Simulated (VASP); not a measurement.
**KCd3: single point with LDA**

Crystal: KCd3.

```
K Cd
1.0
     0.00000    3.18404    3.18404
     3.18404    0.00000    3.18404
     3.18404    3.18404    0.00000
K Cd
1 3
Cartesian
  0.0000 0.0000 0.0000
  1.5920 1.5920 1.5920
  4.7761 4.7761 4.7761
  3.1840 3.1840 3.1840
```

```yaml
Program: VASP 6.6.1
Task: single point
Functional: LDA
Potentials_or_basis: VASP PAW LDA potentials, release 64 (K_sv, Cd)
Cutoff: 500 eV
k_mesh: 3 × 3 × 3
Occupations: methfessel-paxton, width 0.1 eV
Spin: no spin polarisation
```

```yaml
Pressure: 41.9 GPa
Band_gap_on_the_k_mesh: zero (an odd number of electrons rules out a gap without spin polarisation)
```

Levels at points of the mesh, in eV from the Fermi level:
| k point | band 19 | band 20 | band 21 | band 22 | band 23 | band 24 | band 25 | band 26 |
| --- | --- | --- | --- | --- | --- | --- | --- | --- |
| (0.00, 0.00, 0.00) | -8.69 | -8.69 | 0.94 | 0.94 | 0.94 | 2.62 | 3.75 | 3.75 |

Run time: 8.5 s on 1 thread of Intel Xeon 8481C, on a shared host, peak memory 0.17 GiB.

Caveat: the k points lie up to 0.57 Å⁻¹ apart, too coarse for converged energies and pressures of a metal.
